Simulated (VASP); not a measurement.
Set up this calculation in VASP 6.6.1, as the native input.

```
Task                   : single point
Functional             : PBE
Potentials or basis    : VASP PAW PBE potentials, release 64 (Co, O)
Cutoff                 : 520 eV
k mesh                 : 12 × 12 × 12
Occupations            : gaussian, width 0.02 eV
Spin                   : no spin polarisation
Hubbard terms          : Co d U = 3.32 eV
Dipole correction      : no
Further INCAR settings : ALGO = Normal; EDIFF = 1e-06; NBANDS = 14
```

The structure of CoO lies in POSCAR:

```
CoO
1.0
    1.4642028572      0.8453579138      2.3730456458
   -1.4642028572      0.8453579138      2.3730456458
    0.0000000000     -1.6907158275      2.3730456458
Co O
1 1
Direct
    0.0000000000      0.0000000000      0.0000000000
    0.5000000000      0.5000000000      0.5000000000
```

These files were run (other wordings do the same):

INCAR

```
SYSTEM = CoO
PREC = Accurate ; ENCUT = 520
EDIFF = 1E-6 ; ISMEAR = 0
SIGMA = 0.02 ; LREAL = .FALSE.
LASPH = .TRUE. ; NELM = 150
ALGO = Normal ; ISIF = 2
LWAVE = .FALSE. ; LCHARG = .FALSE.
LMAXMIX = 4 ; LDAU = .TRUE.
LDAUTYPE = 2 ; LDAUL = 2 -1
LDAUU = 3.32 0 ; LDAUJ = 0 0
LDAUPRINT = 1 ; GGA = PE
NBANDS = 14
```

KPOINTS

```
regular mesh
0
G
  12 12 12
  0 0 0
```

Potentials or basis: VASP PAW PBE potentials, release 64 (Co, O).

Command:

```console
$ cat potpaw_PBE.64/Co/POTCAR potpaw_PBE.64/O/POTCAR > POTCAR
$ mpirun -np 1 vasp_std > vasp.out
```

It gave:

| Item | Value |
| --- | --- |
| Pressure | -5.6 GPa |
| Band gap on the k mesh | zero (an odd number of electrons rules out a gap without spin polarisation) |

Caveat: the cell stands under tension; an odd number of electrons without spin polarisation forces a metal; a magnetic or distorted state may lie lower; the run has no spin polarisation; U without spin polarisation on a metal has little footing.

Wall time 70 s on 1 thread of Intel Xeon 8259CL, with other jobs on the host, peak memory 0.18 GiB.
